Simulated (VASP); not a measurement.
# CoSi2 (I4/mmm) in VASP: further runs, part 2 of 2

VASP 6.6.1. Earlier steps stand in the parts before.

### 4 Electric field gradients, PBE, collinear spin, ferromagnetic start (zz strain of +1 %)

INCAR reads:

```
SYSTEM = CoSi2
  ALGO = Normal
  EDIFF = 1E-8
  ENCUT = 520
  GGA = PE
  ISIF = 2
  ISMEAR = -1
  ISPIN = 2
  LASPH = .TRUE.
  LCHARG = .FALSE.
  LEFG = .TRUE.
  LMAXMIX = 4
  LORBIT = 11
  LREAL = .FALSE.
  LWAVE = .FALSE.
  MAGMOM = 2 0 0
  NBANDS = 20
  NELM = 150
  PREC = Accurate
  SIGMA = 0.05
```

KPOINTS reads:

```
k-points
0
G
  11 11 11
  0 0 0
```

POSCAR reads:

```
CoSi2
1.0
    0.0000000000      2.6825000000      2.7093250000
    2.6825000000      0.0000000000      2.7093250000
    2.6825000000      2.6825000000      0.0000000000
Co Si
1 2
Direct
    0.0000000000      0.0000000000      0.0000000000
    0.2500000000      0.2500000000      0.2500000000
    0.7500000000      0.7500000000      0.7500000000
```

Potentials or basis: VASP PAW PBE potentials, release 64 (Co, Si).

On the command line:

```console
$ cat potpaw_PBE.64/Co/POTCAR potpaw_PBE.64/Si/POTCAR > POTCAR
$ mpirun -np 1 vasp_std > vasp.out
```

OUTCAR:

```text
SYSTEM = CoSi2
   EDIFF = 1E-8
   ENCUT = 520
   GGA = PE
   ISIF = 2
   ISMEAR = -1
   ISPIN = 2
   LASPH = .TRUE.
   LORBIT = 11
   LREAL = .FALSE.
   NELM = 150
   PREC = Accurate

 ion  position               nearest neighbor table
   1  0.000  0.000  0.000-   3 2.33   2 2.33   3 2.33   2 2.33   3 2.33   3 2.33   2 2.33   2 2.33

   2  0.250  0.250  0.250-   1 2.33   1 2.33   1 2.33   1 2.33   3 2.68   3 2.68   3 2.68   3 2.68
                             3 2.71   3 2.71
   3  0.750  0.750  0.750-   1 2.33   1 2.33   1 2.33   1 2.33   2 2.68   2 2.68   2 2.68   2 2.68
                             2 2.71   2 2.71

  LATTYP: Found a body centered tetragonal cell.
 ALAT       =     3.7936278811
 C/A-ratio  =     1.4283556980

  Lattice vectors:

 A1 = (  -2.6825000000,   0.0000000000,   2.7093250000)
 A2 = (   2.6825000000,   0.0000000000,   2.7093250000)
 A3 = (   0.0000000000,   2.6825000000,  -2.7093250000)

Analysis of symmetry for initial positions (statically):
=====================================================================
 Subroutine PRICEL returns:
 Original cell was already a primitive cell.

[... 1334 lines left out ...]
  free  energy   TOTEN  =       -19.2953672658 eV

  energy  without entropy=      -19.2868759472  energy(sigma->0) =      -19.29112161

 Electric field gradients (V/A^2)
---------------------------------------------------------------------
 ion       V_xx      V_yy      V_zz      V_xy      V_xz      V_yz
---------------------------------------------------------------------
   1      -0.118    -0.118     0.237    -0.002    -0.001    -0.001
   2      -0.113    -0.113     0.226    -0.000    -0.000    -0.000
   3      -0.113    -0.113     0.226    -0.000    -0.000    -0.000
---------------------------------------------------------------------

 Electric field gradients after diagonalization (V/A^2)
 (convention: |V_zz| > |V_xx| > |V_yy|)
----------------------------------------------------------------------
 ion       V_xx      V_yy      V_zz     asymmetry (V_yy - V_xx)/ V_zz
----------------------------------------------------------------------
   1      -0.120    -0.117     0.237       0.013
   2      -0.113    -0.113     0.226       0.001
   3      -0.113    -0.113     0.226       0.001
----------------------------------------------------------------------

           NMR quadrupolar parameters

 Cq : quadrupolar parameter    Cq=e*Q*V_zz/h
 eta: asymmetry parameters     (V_yy - V_xx)/ V_zz
 Q  : nuclear electric quadrupole moment in mb (millibarn)
----------------------------------------------------------------------
 ion       Cq(MHz)       eta       Q (mb)
----------------------------------------------------------------------
   1       0.001       0.013       1.000
   2       0.001       0.001       1.000
   3       0.001       0.001       1.000
----------------------------------------------------------------------

 total charge

# of ion       s       p       d       tot
------------------------------------------
    1        0.533   0.702   7.579   8.814
    2        0.717   0.864   0.000   1.581
    3        0.717   0.864   0.000   1.581
--------------------------------------------------
tot          1.967   2.429   7.579  11.975

 magnetization (x)

# of ion       s       p       d       tot
------------------------------------------
    1       -0.000  -0.000  -0.000  -0.000
    2        0.000  -0.000   0.000  -0.000
    3        0.000  -0.000   0.000  -0.000
--------------------------------------------------
tot         -0.000  -0.000  -0.000  -0.000
```

OSZICAR:

```text
N       E                     dE             d eps       ncg     rms          rms(c)
DAV:   1     0.677595614619E+02    0.67760E+02   -0.65619E+03 10136   0.808E+02
DAV:   2    -0.158521041247E+02   -0.83612E+02   -0.73096E+02 10640   0.185E+02
DAV:   3    -0.203114781051E+02   -0.44594E+01   -0.43013E+01 12196   0.453E+01
[... 11 lines left out ...]
DAV:  15    -0.192953672756E+02   -0.90329E-06   -0.19708E-06 11232   0.759E-03    0.516E-03
DAV:  16    -0.192953671373E+02    0.13829E-06   -0.12216E-07 12012   0.319E-03    0.136E-03
DAV:  17    -0.192953671819E+02   -0.44616E-07   -0.69404E-09  9148   0.736E-04    0.740E-04
DAV:  18    -0.192953672521E+02   -0.70218E-07   -0.39420E-09  7580   0.567E-04    0.146E-04
DAV:  19    -0.192953672648E+02   -0.12662E-07   -0.15666E-09  6284   0.276E-04    0.599E-05
DAV:  20    -0.192953672658E+02   -0.10614E-08   -0.16451E-10  6132   0.103E-04
   1 F= -.19295367E+02 E0= -.19291122E+02  d E =-.849132E-02  mag=     0.0000
```

stdout:

```text
POSCAR found type information on POSCAR CoSi
 POSCAR found :  2 types and       3 ions
 scaLAPACK will be used
 LDA part: xc-table for (Slater+PW92), standard interpolation
 POSCAR, INCAR and KPOINTS ok, starting setup
 FFT: planning ... GRIDC
 FFT: planning ... GRID_SOFT
 FFT: planning ... GRID
 WAVECAR not read
 entering main loop
ion   1

ion   2

ion   3
```

It took 2.4 min on 1 thread of AMD EPYC 9R45 (Zen 5), shared host; peak memory 0.25 GiB.

What came out:

| Item | Value |
| --- | --- |
| Free energy | -19.2954 eV |
| Pressure | -2.4 GPa |
| Net moment | 0.00 μB per cell |
| Largest electric field gradient by atom | Co +0.24; Si +0.23 V/Å² |
| Valence electrons inside the program's atomic spheres | Co 8.81; Si 1.58 |

Caveat: the cell differs from its parent crystal (zz strain of +1 %); the moments typed at the start vanished in this run; without QUAD_EFG the Cq values of the log hold for a quadrupole moment of 1 mb, not for the nuclei.

### 5 Electric field gradients, PBE, collinear spin, ferromagnetic start (zz strain of -3 %)

INCAR reads:

```
SYSTEM = CoSi2
PREC = Accurate
ENCUT = 520
EDIFF = 1E-8
ISMEAR = -1
SIGMA = 0.05
LREAL = .FALSE.
LASPH = .TRUE.
NELM = 200
ALGO = Normal
ISIF = 2
LWAVE = .FALSE.
LCHARG = .FALSE.
ISPIN = 2
MAGMOM = 2 0 0
LORBIT = 11
LMAXMIX = 4
GGA = PE
LEFG = .TRUE.
NBANDS = 20
GGA_COMPAT = .FALSE.
```

KPOINTS reads:

```
regular mesh
0
G
  11 11 11
  0 0 0
```

POSCAR reads:

```
CoSi2
1.0
    0.0000000000      2.6825000000      2.6020250000
    2.6825000000      0.0000000000      2.6020250000
    2.6825000000      2.6825000000      0.0000000000
Co Si
1 2
Direct
    0.0000000000      0.0000000000      0.0000000000
    0.2500000000      0.2500000000      0.2500000000
    0.7500000000      0.7500000000      0.7500000000
```

Potentials or basis: VASP PAW PBE potentials, release 64 (Co, Si).

On the command line:

```console
$ cat potpaw_PBE.64/Co/POTCAR potpaw_PBE.64/Si/POTCAR > POTCAR
$ mpirun -np 1 vasp_std > vasp.out
```

OUTCAR:

```text
SYSTEM = CoSi2
   PREC = Accurate
   ENCUT = 520
   EDIFF = 1E-8
   ISMEAR = -1
   LREAL = .FALSE.
   LASPH = .TRUE.
   NELM = 200
   ISIF = 2
   ISPIN = 2
   LORBIT = 11
   GGA = PE

 ion  position               nearest neighbor table
   1  0.000  0.000  0.000-   3 2.30   3 2.30   3 2.30   2 2.30   3 2.30   2 2.30   2 2.30   2 2.30

   2  0.250  0.250  0.250-   1 2.30   1 2.30   1 2.30   1 2.30   3 2.60   3 2.60   3 2.68   3 2.68
                             3 2.68   3 2.68
   3  0.750  0.750  0.750-   1 2.30   1 2.30   1 2.30   1 2.30   2 2.60   2 2.60   2 2.68   2 2.68
                             2 2.68   2 2.68

  LATTYP: Found a body centered tetragonal cell.
 ALAT       =     3.7936278811
 C/A-ratio  =     1.3717871555

[... 1361 lines left out ...]
 ion       V_xx      V_yy      V_zz     asymmetry (V_yy - V_xx)/ V_zz
----------------------------------------------------------------------
   1       0.230     0.229    -0.459       0.003
   2       0.690     0.690    -1.380       0.000
   3       0.690     0.690    -1.380       0.000
----------------------------------------------------------------------

           NMR quadrupolar parameters

 Cq : quadrupolar parameter    Cq=e*Q*V_zz/h
 eta: asymmetry parameters     (V_yy - V_xx)/ V_zz
 Q  : nuclear electric quadrupole moment in mb (millibarn)
----------------------------------------------------------------------
 ion       Cq(MHz)       eta       Q (mb)
----------------------------------------------------------------------
   1      -0.001       0.003       1.000
   2      -0.003       0.000       1.000
   3      -0.003       0.000       1.000
----------------------------------------------------------------------

 total charge

# of ion       s       p       d       tot
------------------------------------------
    1        0.554   0.750   7.621   8.924
    2        0.717   0.891   0.000   1.607
    3        0.717   0.891   0.000   1.607
--------------------------------------------------
tot          1.987   2.532   7.621  12.139

 magnetization (x)

# of ion       s       p       d       tot
------------------------------------------
    1       -0.000  -0.000   0.000  -0.000
    2       -0.000  -0.000   0.000  -0.000
    3       -0.000  -0.000   0.000  -0.000
--------------------------------------------------
tot         -0.000  -0.000   0.000  -0.000
```

OSZICAR:

```text
N       E                     dE             d eps       ncg     rms          rms(c)
DAV:   1     0.686154039315E+02    0.68615E+02   -0.65956E+03 10160   0.816E+02
DAV:   2    -0.157139149336E+02   -0.84329E+02   -0.73912E+02 10676   0.188E+02
DAV:   3    -0.202678767783E+02   -0.45540E+01   -0.43910E+01 12312   0.460E+01
[... 10 lines left out ...]
DAV:  14    -0.192767644076E+02   -0.81575E-06   -0.18182E-06 12956   0.105E-02    0.421E-03
DAV:  15    -0.192767651159E+02   -0.70835E-06   -0.13822E-06 11360   0.630E-03    0.488E-03
DAV:  16    -0.192767649124E+02    0.20358E-06   -0.84684E-08 12036   0.239E-03    0.110E-03
DAV:  17    -0.192767649598E+02   -0.47407E-07   -0.42108E-09  8808   0.646E-04    0.486E-04
DAV:  18    -0.192767650180E+02   -0.58191E-07   -0.30008E-09  7396   0.418E-04    0.121E-04
DAV:  19    -0.192767650279E+02   -0.99781E-08   -0.92258E-10  6224   0.217E-04
   1 F= -.19276765E+02 E0= -.19272610E+02  d E =-.831085E-02  mag=     0.0000
```

stdout:

```text
POSCAR found type information on POSCAR CoSi
 POSCAR found :  2 types and       3 ions
 scaLAPACK will be used
 LDA part: xc-table for (Slater+PW92), standard interpolation
 POSCAR, INCAR and KPOINTS ok, starting setup
 FFT: planning ... GRIDC
 FFT: planning ... GRID_SOFT
 FFT: planning ... GRID
 WAVECAR not read
 entering main loop
ion   1

ion   2

ion   3
```

Run time: 3.4 min. Hardware: 1 thread of Oxide Virtual Turin-like, shared host; peak memory 0.24 GiB.

What came out:

```
Free energy                                           : -19.2768 eV
Pressure                                              : 5.1 GPa
Net moment                                            : 0.00 μB per cell
Largest electric field gradient by atom               : Co -0.5; Si -1.4 V/Å²
Valence electrons inside the program's atomic spheres : Co 8.92; Si 1.61
```

Electric field gradients, principal values (V/Å²):
```tsv
atom	least	middle	greatest (by size)
1 Co	0.229	0.230	-0.459
2 Si	0.690	0.690	-1.380
3 Si	0.690	0.690	-1.380
```

Caveat: the cell differs from its parent crystal (zz strain of -3 %); the cell stands under pressure; the moments typed at the start vanished in this run; without QUAD_EFG the Cq values of the log hold for a quadrupole moment of 1 mb, not for the nuclei.

### 6 Electric field gradients, PBE, collinear spin, ferromagnetic start (zz strain of -1 %)

INCAR reads:

```
PREC = Accurate
ENCUT = 520
EDIFF = 1E-8
ISMEAR = -1
SIGMA = 0.05
LREAL = False
LASPH = True
NELM = 200
ALGO = Normal
ISIF = 2
LWAVE = False
LCHARG = False
ISPIN = 2
MAGMOM = 2 0 0
LORBIT = 11
LMAXMIX = 4
GGA = PE
LEFG = True
NBANDS = 20
GGA_COMPAT = False
```

KPOINTS reads:

```
regular mesh
0
Gamma
  11 11 11
```

POSCAR reads:

```
CoSi2
1.0
    0.0000000000      2.6825000000      2.6556750000
    2.6825000000      0.0000000000      2.6556750000
    2.6825000000      2.6825000000      0.0000000000
Co Si
1 2
Direct
    0.0000000000      0.0000000000      0.0000000000
    0.2500000000      0.2500000000      0.2500000000
    0.7500000000      0.7500000000      0.7500000000
```

Potentials or basis: VASP PAW PBE potentials, release 64 (Co, Si).

On the command line:

```console
$ cat potpaw_PBE.64/Co/POTCAR potpaw_PBE.64/Si/POTCAR > POTCAR
$ mpirun -np 1 vasp_std > vasp.out
```

OUTCAR:

```text
PREC = Accurate
   ENCUT = 520
   EDIFF = 1E-8
   ISMEAR = -1
   LREAL = False
   LASPH = True
   NELM = 200
   ISIF = 2
   ISPIN = 2
   LORBIT = 11
   GGA = PE

 ion  position               nearest neighbor table
   1  0.000  0.000  0.000-   3 2.32   3 2.32   3 2.32   2 2.32   3 2.32   2 2.32   2 2.32   2 2.32

   2  0.250  0.250  0.250-   1 2.32   1 2.32   1 2.32   1 2.32   3 2.66   3 2.66   3 2.68   3 2.68
                             3 2.68   3 2.68
   3  0.750  0.750  0.750-   1 2.32   1 2.32   1 2.32   1 2.32   2 2.66   2 2.66   2 2.68   2 2.68
                             2 2.68   2 2.68

  LATTYP: Found a body centered tetragonal cell.
 ALAT       =     3.7936278811
 C/A-ratio  =     1.4000714267

  Lattice vectors:

 A1 = (   0.0000000000,  -2.6825000000,  -2.6556750000)
 A2 = (   0.0000000000,   2.6825000000,  -2.6556750000)
 A3 = (   2.6825000000,   0.0000000000,   2.6556750000)

Analysis of symmetry for initial positions (statically):
=====================================================================
 Subroutine PRICEL returns:
 Original cell was already a primitive cell.

 Routine SETGRP: Setting up the symmetry group for a
 body centered tetragonal supercell.

 Subroutine GETGRP returns: Found 16 space group operations
 (whereof 16 operations were pure point group operations)
 out of a pool of 16 trial point group operations.

The static configuration has the point symmetry D_4h.

Analysis of symmetry for dynamics (positions and initial velocities):
=====================================================================
[... 1301 lines left out ...]
  in kB        7.9418445      7.9418445     17.8620775      0.0000000      0.0000000     -0.0000000
  external PRESSURE =      11.2485888 kB  Pullay stress =       0.0000000 kB

 VOLUME and BASIS-vectors are now :
 -----------------------------------------------------------------------------
  energy-cutoff  :      520.00
  volume of cell :       38.22
      direct lattice vectors                 reciprocal lattice vectors
     0.000000000  2.682500000  2.655675000    -0.186393290  0.186393290  0.188276050
     2.682500000  0.000000000  2.655675000     0.186393290 -0.186393290  0.188276050
     2.682500000  2.682500000  0.000000000     0.186393290  0.186393290 -0.188276050

 POSITION                                       TOTAL-FORCE (eV/Angst)
 -----------------------------------------------------------------------------------
      0.00000      0.00000      0.00000         0.000000      0.000000      0.000000
      1.34125      1.34125      1.32784         0.000000      0.000000     -0.000000
      4.02375      4.02375      3.98351        -0.000000     -0.000000     -0.000000
 -----------------------------------------------------------------------------------
    total drift:                               -0.000000     -0.000000      0.000000

  FREE ENERGIE OF THE ION-ELECTRON SYSTEM (eV)
  ---------------------------------------------------
  free  energy   TOTEN  =       -19.2985125127 eV

  energy  without entropy=      -19.2903590603  energy(sigma->0) =      -19.29443579

 Electric field gradients (V/A^2)
---------------------------------------------------------------------
 ion       V_xx      V_yy      V_zz      V_xy      V_xz      V_yz
---------------------------------------------------------------------
   1       0.119     0.119    -0.238    -0.001    -0.002    -0.002
   2       0.168     0.168    -0.336    -0.000    -0.000    -0.000
   3       0.168     0.168    -0.336    -0.000    -0.000    -0.000
---------------------------------------------------------------------

 Electric field gradients after diagonalization (V/A^2)
 (convention: |V_zz| > |V_xx| > |V_yy|)
----------------------------------------------------------------------
 ion       V_xx      V_yy      V_zz     asymmetry (V_yy - V_xx)/ V_zz
----------------------------------------------------------------------
   1       0.120     0.118    -0.238       0.010
   2       0.168     0.168    -0.336       0.001
   3       0.168     0.168    -0.336       0.001
----------------------------------------------------------------------

           NMR quadrupolar parameters

 Cq : quadrupolar parameter    Cq=e*Q*V_zz/h
 eta: asymmetry parameters     (V_yy - V_xx)/ V_zz
 Q  : nuclear electric quadrupole moment in mb (millibarn)
----------------------------------------------------------------------
 ion       Cq(MHz)       eta       Q (mb)
----------------------------------------------------------------------
   1      -0.001       0.010       1.000
   2      -0.001       0.001       1.000
   3      -0.001       0.001       1.000
----------------------------------------------------------------------

 total charge

# of ion       s       p       d       tot
------------------------------------------
    1        0.543   0.726   7.600   8.868
    2        0.717   0.877   0.000   1.593
    3        0.717   0.877   0.000   1.593
--------------------------------------------------
tot          1.976   2.479   7.600  12.055

 magnetization (x)

# of ion       s       p       d       tot
------------------------------------------
    1       -0.000  -0.000  -0.000  -0.000
    2        0.000  -0.000   0.000  -0.000
    3        0.000  -0.000   0.000  -0.000
--------------------------------------------------
tot         -0.000  -0.000  -0.000  -0.000
```

OSZICAR:

```text
N       E                     dE             d eps       ncg     rms          rms(c)
DAV:   1     0.689473056102E+02    0.68947E+02   -0.66137E+03 10136   0.816E+02
DAV:   2    -0.157596102259E+02   -0.84707E+02   -0.74021E+02 10672   0.186E+02
DAV:   3    -0.202979013059E+02   -0.45383E+01   -0.43759E+01 12304   0.457E+01
[... 11 lines left out ...]
DAV:  15    -0.192985125548E+02   -0.81586E-06   -0.17214E-06 11332   0.701E-03    0.507E-03
DAV:  16    -0.192985123859E+02    0.16891E-06   -0.96946E-08 12004   0.276E-03    0.126E-03
DAV:  17    -0.192985124335E+02   -0.47586E-07   -0.49309E-09  8860   0.643E-04    0.620E-04
DAV:  18    -0.192985124990E+02   -0.65527E-07   -0.33264E-09  7320   0.487E-04    0.130E-04
DAV:  19    -0.192985125113E+02   -0.12302E-07   -0.12651E-09  6248   0.240E-04    0.530E-05
DAV:  20    -0.192985125127E+02   -0.14168E-08   -0.11477E-10  6104   0.864E-05
   1 F= -.19298513E+02 E0= -.19294436E+02  d E =-.815345E-02  mag=     0.0000
```

Wall time 3.7 min (1 thread of Oxide Virtual Turin-like, shared host); peak memory 0.24 GiB.

Results:

```yaml
Free_energy: -19.2985 eV
Pressure: 1.1 GPa
Net_moment: 0.00 μB per cell
Largest_electric_field_gradient_by_atom: Co -0.2; Si -0.3 V/Å²
Valence_electrons_inside_the_program's_atomic_spheres: Co 8.87; Si 1.59
```

Stress tensor (GPa, compression positive):
```
0.79 0.00 0.00
0.00 0.79 0.00
0.00 0.00 1.79
```

Levels at points of the mesh, in eV from the Fermi level:
Spin up:
| k point | band 6 | band 7 | band 8 | band 9 | band 10 | band 11 | band 12 | band 13 |
| --- | --- | --- | --- | --- | --- | --- | --- | --- |
| (0.00, 0.00, 0.00) | -1.90 | 0.81 | 3.34 | 3.42 | 3.42 | 3.48 | 3.48 | 3.53 |
Spin down:
```tsv
k point	band 5	band 6	band 7	band 8	band 9	band 10	band 11	band 12	band 13	band 14
(0.00, 0.00, 0.00)	-1.94	-1.90	0.81	3.34	3.42	3.42	3.48	3.48	3.53	5.58
```

Electric field gradients, principal values (V/Å²):
```
atom  least  middle  greatest (by size)
1 Co  0.118   0.120              -0.238
2 Si  0.168   0.168              -0.336
3 Si  0.168   0.168              -0.336
```

Caveat: the cell differs from its parent crystal (zz strain of -1 %); the moments typed at the start vanished in this run; without QUAD_EFG the Cq values of the log hold for a quadrupole moment of 1 mb, not for the nuclei.
